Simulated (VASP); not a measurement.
# Be16B (a cell with a defect) in VASP: a series of runs

The runs below take Be16B (a cell with a defect) through relaxation of the atoms, with PBE.

Everything below comes from runs of VASP 6.6.1. Logs are shortened: lines on timing, memory, paths and dates and some standing lists are left out, and cuts for length are marked.

### 1 The cell of the first run

The cell holds a defect, 17 atoms: a = 4.580 Å, b = 3.966 Å, c = 7.177 Å, α = 90.00°, β = 90.00°, γ = 90.00°.

### 2 Relaxation of the atoms, PBE

File INCAR:

```
SYSTEM = Be16B
  PREC = Accurate
  ENCUT = 520
  EDIFF = 1E-6
  ISMEAR = -1
  SIGMA = 0.1
  LREAL = Auto
  LASPH = .True.
  NELM = 80
  ALGO = Normal
  ISIF = 2
  LWAVE = .False.
  LCHARG = .False.
  GGA = PE
  IBRION = 2
  NSW = 80
  EDIFFG = -0.03
```

File KPOINTS:

```
regular mesh
0
Gamma
  4 4 3
  0 0 0
```

File POSCAR:

```
Be16B
1.0
   -2.2900000000     -3.9663960000      0.0000000000
    3.4350000000     -1.9831980000      0.0000000000
    0.0000000000      0.0000000000      7.1768600000
Be B
16 1
Direct
    0.7500000000      0.5000000000      0.0000000000
    0.5000000000      0.3333333000      0.2500000000
    0.7500000000      0.5000000000      0.5000000000
    0.5000000000      0.3333333000      0.7500000000
    0.5000000000      0.0000000000      0.0000000000
    0.2500000000      0.8333333000      0.2500000000
    0.5000000000      0.0000000000      0.5000000000
    0.2500000000      0.8333333000      0.7500000000
    0.2500000000      0.5000000000      0.0000000000
    0.0000000000      0.3333333000      0.2500000000
    0.2500000000      0.5000000000      0.5000000000
    0.0000000000      0.3333333000      0.7500000000
    0.0000000000      0.0000000000      0.0000000000
    0.7500000000      0.8333333000      0.2500000000
    0.0000000000      0.0000000000      0.5000000000
    0.7500000000      0.8333333000      0.7500000000
    0.0237686000      0.6625135000      0.1239086000
```

Potentials or basis: VASP PAW PBE potentials, release 64 (Be, B).

Run with:

```sh
cat potpaw_PBE.64/Be/POTCAR potpaw_PBE.64/B/POTCAR > POTCAR
mpirun -np 1 vasp_std > vasp.out
```

OUTCAR:

```text
SYSTEM = Be16B
   PREC = Accurate
   ENCUT = 520
   EDIFF = 1E-6
   ISMEAR = -1
   LREAL = Auto
   LASPH = .True.
   NELM = 80
   ISIF = 2
   GGA = PE
   IBRION = 2
   NSW = 80
   EDIFFG = -0.03

 ion  position               nearest neighbor table
   1  0.750  0.500  0.000-  17 1.67  16 2.23  14 2.23   4 2.23   2 2.23  12 2.23  10 2.23  13 2.29
                             9 2.29   5 2.29   9 2.29  13 2.29   5 2.29
   2  0.500  0.333  0.250-   5 2.23   7 2.23   1 2.23   3 2.23   9 2.23  11 2.23  10 2.29  14 2.29
                             6 2.29  10 2.29  14 2.29   6 2.29
   3  0.750  0.500  0.500-  14 2.23  16 2.23   2 2.23   4 2.23  10 2.23  12 2.23  15 2.29  11 2.29
                             7 2.29  11 2.29  15 2.29   7 2.29
   4  0.500  0.333  0.750-   5 2.23   7 2.23   1 2.23   3 2.23   9 2.23  11 2.23  12 2.29  16 2.29
                             8 2.29  12 2.29  16 2.29   8 2.29
   5  0.500  0.000  0.000-   2 2.23   4 2.23   6 2.23   8 2.23  14 2.23  16 2.23   1 2.29  13 2.29
                             9 2.29  13 2.29   9 2.29   1 2.29
   6  0.250  0.833  0.250-  17 1.53  11 2.23   9 2.23   7 2.23   5 2.23  15 2.23  13 2.23   2 2.29
                            14 2.29  10 2.29  14 2.29  10 2.29   2 2.29
   7  0.500  0.000  0.500-   2 2.23   4 2.23   6 2.23   8 2.23  14 2.23  16 2.23  15 2.29   3 2.29
                            11 2.29  15 2.29  11 2.29   3 2.29
   8  0.250  0.833  0.750-   9 2.23  11 2.23   5 2.23   7 2.23  13 2.23  15 2.23   4 2.29  16 2.29
                            12 2.29  16 2.29  12 2.29   4 2.29
   9  0.250  0.500  0.000-  17 1.51   8 2.23   6 2.23  12 2.23  10 2.23   4 2.23   2 2.23   5 2.29
                             1 2.29  13 2.29   1 2.29  13 2.29   5 2.29
  10  0.000  0.333  0.250-  17 1.59  15 2.23  13 2.23  11 2.23   9 2.23   3 2.23   1 2.23   6 2.29
                             2 2.29  14 2.29   2 2.29  14 2.29   6 2.29
  11  0.250  0.500  0.500-   6 2.23   8 2.23  10 2.23  12 2.23   2 2.23   4 2.23   7 2.29   3 2.29
                            15 2.29   3 2.29  15 2.29   7 2.29
  12  0.000  0.333  0.750-  13 2.23  15 2.23   9 2.23  11 2.23   1 2.23   3 2.23   4 2.29   8 2.29
                            16 2.29   4 2.29  16 2.29   8 2.29
  13  0.000  0.000  0.000-  17 1.61  12 2.23  10 2.23  16 2.23  14 2.23   8 2.23   6 2.23   9 2.29
                             5 2.29   1 2.29   5 2.29   9 2.29   1 2.29
  14  0.750  0.833  0.250-  17 1.69   3 2.23   1 2.23  15 2.23  13 2.23   7 2.23   5 2.23  10 2.29
                             6 2.29   2 2.29   6 2.29  10 2.29   2 2.29
  15  0.000  0.000  0.500-  10 2.23  12 2.23  14 2.23  16 2.23   6 2.23   8 2.23  11 2.29   7 2.29
                             3 2.29   7 2.29  11 2.29   3 2.29
  16  0.750  0.833  0.750-   1 2.23   3 2.23  13 2.23  15 2.23   5 2.23   7 2.23   8 2.29  12 2.29
                             4 2.29   8 2.29  12 2.29   4 2.29
  17  0.024  0.663  0.124-   9 1.51   6 1.53  10 1.59  13 1.61   1 1.67  14 1.69

  LATTYP: Found a simple orthorhombic cell.
 ALAT       =     3.9663962620
 B/A-ratio  =     1.1547004875
 C/A-ratio  =     1.8094157835

  Lattice vectors:

 A1 = (  -3.4350000000,   1.9831980000,   0.0000000000)
 A2 = (  -2.2900000000,  -3.9663960000,   0.0000000000)
 A3 = (   0.0000000000,   0.0000000000,   7.1768600000)

Analysis of symmetry for initial positions (statically):
=====================================================================
 Subroutine PRICEL returns:
 Original cell was already a primitive cell.

 Routine SETGRP: Setting up the symmetry group for a
 simple orthorhombic supercell.

 Subroutine GETGRP returns: Found  1 space group operations
 (whereof  1 operations were pure point group operations)
 out of a pool of  8 trial point group operations.

The static configuration has the point symmetry C_1 .

Analysis of symmetry for dynamics (positions and initial velocities):
=====================================================================
 Subroutine PRICEL returns:
 Original cell was already a primitive cell.

 Routine SETGRP: Setting up the symmetry group for a
 simple orthorhombic supercell.

 Subroutine GETGRP returns: Found  1 space group operations
 (whereof  1 operations were pure point group operations)
 out of a pool of  8 trial point group operations.

The dynamic configuration has the point symmetry C_1 .

 Subroutine INISYM returns: Found  1 space group operations
 (whereof  1 operations are pure point group operations),
 and found     1 'primitive' translations

----------------------------------------------------------------------------------------

                                     Primitive cell

  volume of cell :     130.3755

[... 79 lines left out ...]
  0.250000  0.250000  0.000000      2.000000
 -0.250000  0.250000  0.000000      2.000000
[... 16 lines left out ...]
  0.000000  0.500000  0.333333      2.000000
  0.250000  0.500000  0.333333      2.000000
 [... further k-points ...]
   k-points           NKPTS =     26   k-points in BZ     NKDIM =     26   number of bands    NBANDS=     26
   number of dos      NEDOS =    301   number of ions     NIONS =     17
   total plane-waves  NPLWV =  58320
   dimension x,y,z NGX =    36 NGY =   30 NGZ =   54
   dimension x,y,z NGXF=    72 NGYF=   60 NGZF=  108
   ions per type =              16   1
   NGX,Y,Z   is equivalent  to a cutoff of  13.07, 12.57, 12.51 a.u.
   NGXF,Y,Z  is equivalent  to a cutoff of  26.13, 25.15, 25.02 a.u.
 SYSTEM =  Be16B
   PREC   = accura    normal or accurate (medium, high low for compatibility)
   ISTART =      0    job   : 0-new  1-cont  2-samecut
   ICHARG =      2    charge: 1-file 2-atom 10-const
   ISPIN  =      1    spin polarized calculation?
   LNONCOLLINEAR =      F non collinear calculations
   LSORBIT =      F    spin-orbit coupling
   LASPH  =      T    aspherical Exc in radial PAW
   ENCUT  =  520.0 eV  38.22 Ry    6.18 a.u.   8.52  7.37 13.34*2*pi/ulx,y,z
   NELM   =     80;   NELMIN=  2; NELMDL= -5     # of ELM steps
   EDIFF  = 0.1E-05   stopping-criterion for ELM
   LREAL  =      T    real-space projection
   EDIFFG = -.3E-01   stopping-criterion for IOM
   NSW    =     80    number of steps for IOM
   IBRION =      2    ionic relax: 0-MD 1-quasi-New 2-CG
   NFREE  =      1    steps in history (QN), initial steepest desc. (CG)
   ISIF   =      2    stress and relaxation
   ISYM   =      2    0-nonsym 1-usesym 2-fastsym
   POTIM  = 0.5000    time-step for ionic-motion
   TEBEG  =    0.0;   TEEND  =   0.0 temperature during run
   PSTRESS=    0.0 pullay stress
   NELECT =      35.0000    total number of electrons
   NUPDOWN=      -1.0000    fix difference up-down
   EMIN   =  10.00;   EMAX   =-10.00  energy-range for DOS
   EFERMI =   0.00;   METHOD = LEGACY
   ISMEAR =    -1;   SIGMA  =   0.10  broadening in eV -4-tet -1-fermi 0-gaus
   EFERMI_NEDOS =   21; number of points for ismear=-14 and -15
   IALGO  =     38    algorithm
   IMIX   =      4    mixing-type and parameters
     AMIX     =   0.40;   BMIX     =  1.00
     AMIX_MAG =   1.60;   BMIX_MAG =  1.00
  volume/ion in A,a.u.               =       7.67        51.75
  Fermi-wavevector in a.u.,A,eV,Ry     =   1.056085  1.995711 15.174786  1.115315
  Thomas-Fermi vector in A             =   2.191307
   LORBIT       =      0    0 simple, 1 ext, 2 COOP (PROOUT), +10 PAW based schemes
   GGA     = PE    functional components
   LHFCALC =     F    Hartree Fock is set to
   AEXX    =    0.0000 exact exchange contribution
   IVDW    =     0    specifies the selected vdW correction
   LEPSILON=     F    determine dielectric tensor
   LRPA    =     F    only Hartree local field effects (RPA)
 conjugate gradient relaxation of ions
 non-spin polarized calculation
  energy-cutoff  :      520.00
  volume of cell :      130.38
 maximum number of plane-waves:      3529
 NGX is ok and might be reduce to    36

--------------------------------------- Ionic step        1  -------------------------------------------

 number of electron      35.0000000 magnetization

 Free energy of the ion-electron system (eV)
  ---------------------------------------------------
  ext. energy  EPLUGINS =         0.00000000
  ---------------------------------------------------
  free energy    TOTEN  =       -60.82322367 eV

  energy without entropy =      -60.69860959  energy(sigma->0) =      -60.76091663

------------------------ aborting loop because EDIFF is reached ----------------------------------------

  FORCE on cell =-STRESS in cart. coord.  units (eV):
  Direction    XX          YY          ZZ          XY          YZ          ZX
  --------------------------------------------------------------------------------------
  -------------------------------------------------------------------------------------
  Total       10.8947942     10.6290191     17.1607830     -0.1294689      0.3873331     -0.1473682
  in kB      133.8855132    130.6194187    210.8878986     -1.5910360      4.7599149     -1.8109998
  external PRESSURE =     158.4642768 kB  Pullay stress =       0.0000000 kB
[... 134 lines left out ...]
  FREE ENERGIE OF THE ION-ELECTRON SYSTEM (eV)
  ---------------------------------------------------
  free  energy   TOTEN  =       -62.1360491428 eV

  energy  without entropy=      -62.0132230652  energy(sigma->0) =      -62.07463610

[... ionic steps 4 to 11 ...]

--------------------------------------- Ionic step       12  -------------------------------------------

 number of electron      35.0000000 magnetization

------------------------ aborting loop because EDIFF is reached ----------------------------------------
[... 97 lines left out ...]
--------------------------------------- Ionic step       14  -------------------------------------------

 number of electron      35.0000000 magnetization

 Free energy of the ion-electron system (eV)
  ---------------------------------------------------
  ext. energy  EPLUGINS =         0.00000000
  ---------------------------------------------------
  free energy    TOTEN  =       -62.59621680 eV

  energy without entropy =      -62.47545178  energy(sigma->0) =      -62.53583429

 E-fermi :   7.3843     XC(G=0): -10.7377

 val. band max:        7.3235737174   @ k =  -0.2500   0.2500  -0.3333
 cond. band min:       7.4174380067   @ k =   0.2500   0.2500   0.0000
 fundamental gap:      0.0938642892
 Fermi energy:         7.3843466364

 k-point     1 :       0.0000    0.0000    0.0000
  band No.  band energies     occupation
      1      -4.7637      2.00000
      2      -2.7338      2.00000
      3      -2.2536      2.00000
      4       0.4804      2.00000
      5       0.7041      2.00000
      6       1.7597      2.00000
[... 685 lines left out ...]
     25      11.7648      0.00000
     26      11.9222      0.00000

 [... further k-points ...]

------------------------ aborting loop because EDIFF is reached ----------------------------------------

  FORCE on cell =-STRESS in cart. coord.  units (eV):
  Direction    XX          YY          ZZ          XY          YZ          ZX
  --------------------------------------------------------------------------------------
  -------------------------------------------------------------------------------------
  Total        3.6896770      5.3942483     16.1035240      1.3840344      0.7756259     -1.2237540
  in kB       45.3422328     66.2896139    197.8953018     17.0083210      9.5316236    -15.0386437
  external PRESSURE =     103.1757162 kB  Pullay stress =       0.0000000 kB
[... 32 lines left out ...]
  FREE ENERGIE OF THE ION-ELECTRON SYSTEM (eV)
  ---------------------------------------------------
  free  energy   TOTEN  =       -62.5962168034 eV

  energy  without entropy=      -62.4754517849  energy(sigma->0) =      -62.53583429

 reached required accuracy - stopping structural energy minimisation
```

It took 8.7 min on 1 thread of Intel Xeon 6975P-C (Granite Rapids), shared host; peak memory 0.29 GiB.

What came out:

| Quantity | Value |
| --- | --- |
| Free energy | -62.5962 eV |
| Energy gained by relaxing | 104.3 meV/atom |
| Ionic steps | 14 |
| Pressure after relaxing | 10.3 GPa |
| Largest force after relaxing | 0.027 eV/Å |
| Band gap on the k mesh | zero (an odd number of electrons rules out a gap without spin polarisation) |

Forces in eV/Å, atoms in the order of the input:
```
Be   0.008  0.018 -0.005
Be  -0.003 -0.003  0.000
Be  -0.006  0.002  0.005
Be   0.002 -0.001  0.000
Be   0.000 -0.007 -0.002
Be  -0.009  0.003 -0.011
Be  -0.002  0.000 -0.004
Be   0.004 -0.008 -0.002
Be   0.012 -0.006  0.012
Be  -0.006 -0.003  0.011
Be  -0.008 -0.001  0.004
Be   0.001 -0.001 -0.007
Be  -0.016 -0.001  0.008
Be   0.017  0.019  0.008
Be   0.000  0.001  0.007
Be   0.006 -0.006 -0.005
B   -0.001 -0.007 -0.018
```

Stress tensor (GPa, compression positive):
```
 4.53  1.70 -1.50
 1.70  6.63  0.95
-1.50  0.95 19.79
```

Step by step:
```
step  energy change (eV)  largest force (eV/Å)  pressure (GPa)
   1              0.0000                5.5780           15.85
   2             -0.9702                5.4963           11.72
   3             -1.3128                2.9353           11.88
   4             -1.6444                0.9703           10.18
   5             -1.6811                0.4824           10.36
   6             -1.7240                0.2577           10.29
   7             -1.7432                0.3829           10.30
   8             -1.7605                0.2522           10.28
   9             -1.7621                0.3704           10.29
  10             -1.7706                0.1370           10.29
  11             -1.7710                0.0687           10.28
  12             -1.7724                0.0353           10.30
  13             -1.7727                0.0342           10.31
  14             -1.7730                0.0269           10.32
```

Final structure:
```yaml
crystal:
  lattice:
    - [-2.29000, -3.96640, 0.00000]
    - [3.43500, -1.98320, 0.00000]
    - [0.00000, 0.00000, 7.17686]
  atoms:
    - { symbol: Be, position: [0.73168, 0.49456, 0.97976] }
    - { symbol: Be, position: [0.49889, 0.32357, 0.25082] }
    - { symbol: Be, position: [0.74450, 0.49660, 0.50503] }
    - { symbol: Be, position: [0.50239, 0.33147, 0.74252] }
    - { symbol: Be, position: [0.49957, 0.00952, 0.99847] }
    - { symbol: Be, position: [0.27309, 0.84060, 0.27255] }
    - { symbol: Be, position: [0.50226, 0.00158, 0.50700] }
    - { symbol: Be, position: [0.25669, 0.83795, 0.74460] }
    - { symbol: Be, position: [0.27391, 0.49247, 0.97682] }
    - { symbol: Be, position: [0.99927, 0.30910, 0.27083] }
    - { symbol: Be, position: [0.25664, 0.49543, 0.50534] }
    - { symbol: Be, position: [0.00108, 0.33064, 0.73998] }
    - { symbol: Be, position: [0.00001, 0.02414, 0.98034] }
    - { symbol: Be, position: [0.73218, 0.83777, 0.26981] }
    - { symbol: Be, position: [0.00106, 0.00213, 0.51013] }
    - { symbol: Be, position: [0.74478, 0.83654, 0.74504] }
    - { symbol: B, position: [0.00579, 0.66510, 0.12487] }
```

Caveat: the k points lie up to 0.40 Å⁻¹ apart, too coarse for converged energies and pressures of a metal.

### 3 Relaxation of the atoms, PBE

File INCAR:

```
SYSTEM = Be16B
  ALGO = Normal
  EDIFF = 1E-6
  EDIFFG = -0.03
  ENCUT = 520
  GGA = PE
  IBRION = 2
  ISIF = 2
  ISMEAR = -1
  LASPH = .True.
  LCHARG = .False.
  LREAL = Auto
  LWAVE = .False.
  NELM = 80
  NSW = 80
  PREC = Accurate
  SIGMA = 0.1
```

File KPOINTS:

```
k-points
0
Gamma
  4 4 3
  0 0 0
```

File POSCAR:

```
Be16B
1.0
   -2.2900000000     -3.9663960000      0.0000000000
    3.4350000000     -1.9831980000      0.0000000000
    0.0000000000      0.0000000000      7.1768600000
Be B
16 1
Direct
    0.7500000700      0.5000000400      0.0000000000
    0.5000000400      0.3333333600      0.2500000000
    0.7500000700      0.5000000400      0.5000000000
    0.5000000400      0.3333333600      0.7500000000
    0.5000000300      0.0000000200      0.0000000000
    0.2500000400      0.8333333600      0.2500000000
    0.5000000300      0.0000000200      0.5000000000
    0.2500000400      0.8333333600      0.7500000000
    0.2500000300      0.5000000200      0.0000000000
    0.0000000100      0.3333333400      0.2500000000
    0.2500000300      0.5000000200      0.5000000000
    0.0000000100      0.3333333400      0.7500000000
    0.0000000000      0.0000000000      0.0000000000
    0.7500000800      0.8333333800      0.2500000000
    0.0000000000      0.0000000000      0.5000000000
    0.7500000800      0.8333333800      0.7500000000
   -0.0087357500      0.6725271900     -0.1283110600
```

Potentials or basis: VASP PAW PBE potentials, release 64 (Be, B).

Run with:

```sh
cat potpaw_PBE.64/Be/POTCAR potpaw_PBE.64/B/POTCAR > POTCAR
mpirun -np 1 vasp_std > vasp.out
```

It took 8.7 min on 1 thread of Intel Xeon 6975P-C (Granite Rapids), shared host; peak memory 0.29 GiB.

It converged, with:

```
Free energy                  : -62.5968 eV
Energy gained by relaxing    : 93.2 meV/atom
Ionic steps                  : 16
Pressure after relaxing      : 10.3 GPa
Largest force after relaxing : 0.013 eV/Å
Band gap on the k mesh       : zero (an odd number of electrons rules out a gap without spin polarisation)
```

Forces on the atoms (eV/Å):
```
Be   0.004 -0.006 -0.006
Be  -0.001  0.001  0.001
Be   0.000  0.003  0.003
Be  -0.001  0.003 -0.009
Be  -0.001  0.002  0.004
Be  -0.001  0.000 -0.003
Be  -0.001 -0.001 -0.004
Be  -0.005  0.001 -0.001
Be   0.004 -0.002 -0.003
Be   0.003 -0.002 -0.002
Be  -0.002  0.001  0.002
Be   0.004  0.001  0.002
Be   0.005 -0.001  0.012
Be   0.000  0.002 -0.002
Be  -0.002  0.002  0.003
Be  -0.005  0.004  0.000
B   -0.002 -0.007  0.001
```

Stress tensor (GPa, compression positive):
```
 4.53  1.80  1.60
 1.80  6.70 -0.98
 1.60 -0.98 19.76
```

The path:
```tsv
step	energy change (eV)	largest force (eV/Å)	pressure (GPa)
1	0.0000	4.5035	15.61
2	-1.3190	2.5205	10.73
3	-1.3401	2.1946	10.94
4	-1.4615	1.3015	10.23
5	-1.5019	0.4243	10.31
6	-1.5418	0.2850	10.28
7	-1.5581	0.3730	10.32
8	-1.5738	0.2589	10.30
9	-1.5743	0.3545	10.31
10	-1.5826	0.1101	10.29
11	-1.5828	0.0656	10.29
12	-1.5840	0.0405	10.31
13	-1.5841	0.0619	10.32
14	-1.5843	0.0554	10.33
15	-1.5844	0.0303	10.33
16	-1.5845	0.0130	10.33
```

Final structure:
```xyz
17
Lattice="-2.2900 -3.9664 0.0000 3.4350 -1.9832 0.0000 0.0000 0.0000 7.1769" Properties=species:S:1:pos:R:3 pbc="T T T"
Be    0.0294   -3.8708    0.1526
Be   -0.0022   -2.6389    1.8419
Be   -0.0011   -3.9327    3.5495
Be   -0.0334   -2.6249    5.3696
Be   -1.1098   -2.0059    0.0054
Be    2.2907   -2.6758    1.8315
Be   -1.1364   -1.9834    3.5337
Be    2.2635   -2.7389    5.2299
Be    1.0845   -2.0517    0.1461
Be   -1.1511   -4.6219    1.8664
Be    1.1186   -1.9975    3.5507
Be   -1.2295   -4.5776    5.2436
Be    0.0804   -0.0482    0.1514
Be    1.1748   -4.6113    1.8321
Be   -2.2801   -3.9699    3.5159
Be    1.2200   -4.5503    5.2226
B     0.0120   -5.2846    6.2742
```

Levels at points of the mesh, in eV from the Fermi level:
```csv
k point,band 14,band 15,band 16,band 17,band 18,band 19,band 20,band 21
"(0.00, 0.00, 0.00)",-3.79,-1.83,-0.66,-0.23,0.46,0.55,0.77,1.22
"(0.50, 0.00, 0.00)",-2.53,-2.39,-2.25,-1.79,-0.45,0.26,0.29,0.50
"(0.00, 0.50, 0.00)",-3.78,-2.86,-2.45,-1.62,-0.74,0.48,0.74,0.79
"(0.50, 0.50, 0.00)",-1.45,-1.23,-1.02,-0.81,-0.07,0.60,0.79,2.66
```

Caveat: the k points lie up to 0.40 Å⁻¹ apart, too coarse for converged energies and pressures of a metal.

The gap in the log of VASP goes by the Fermi energy; the results here count the filled bands.